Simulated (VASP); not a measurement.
The system is P.

```xyz
3
Lattice="-2.0144 2.0144 4.1634 2.0144 -2.0144 4.1634 2.0144 2.0144 -4.1634" Properties=species:S:1:pos:R:3 pbc="T T T"
P     0.0000    0.0000    3.1226
P     0.0000    2.0144    2.0817
P     0.0000    0.0000    5.2042
```

The cell was generated, and may not be a known phase.

| Item | Value |
| --- | --- |
| Program | VASP 6.6.1 |
| Task | relaxation of cell and atoms |
| Functional | PBE |
| Potentials or basis | VASP PAW PBE potentials, release 64 (P) |
| Cutoff | 600 eV |
| k mesh | 16 × 16 × 16 |
| Occupations | gaussian, width 0.1 eV |
| Spin | no spin polarisation |

At the start: pressure -0.4 GPa; volume 22.52 Å³/atom.

Question: Where does the relaxation end?

Answer: Over 7 steps the energy falls by 3.1 meV/atom and the volume is 22.30 Å³/atom (-1.0 %); space group I-4m2 (No. 119, to 0.1 Å) before and after.

Step by step:
| step | energy change (eV) | largest force (eV/Å) | pressure (GPa) | volume (Å³) |
| --- | --- | --- | --- | --- |
| 1 | 0.0000 | 0.1588 | -0.42 | 67.57 |
| 2 | -0.0042 | 0.0158 | 0.07 | 67.00 |
| 3 | -0.0051 | 0.0943 | 0.44 | 66.60 |
| 4 | -0.0074 | 0.0270 | 0.37 | 66.54 |
| 5 | -0.0086 | 0.0605 | 0.29 | 66.45 |
| 6 | -0.0089 | 0.0394 | 0.18 | 66.61 |
| 7 | -0.0092 | 0.0055 | -0.02 | 66.90 |

Final structure:
```yaml
crystal:
  lattice:
    - [-1.98748, 1.98748, 4.23395]
    - [1.98748, -1.98748, 4.23395]
    - [1.98748, 1.98748, -4.23395]
  atoms:
    - { symbol: P, position: [0.37766, 0.37766, 0.00000] }
    - { symbol: P, position: [0.75000, 0.25000, 0.50000] }
    - { symbol: P, position: [0.62234, 0.62234, 0.00000] }
```

Caveat: an odd number of electrons without spin polarisation forces a metal; a magnetic or distorted state may lie lower.

The PBE cell relaxation behind this (3 atoms in its input) needed 33 min on one MPI rank of Intel Xeon 8259CL. Launch command: `mpirun -np 1 vasp_std > vasp.out`. The host was shared with other jobs.
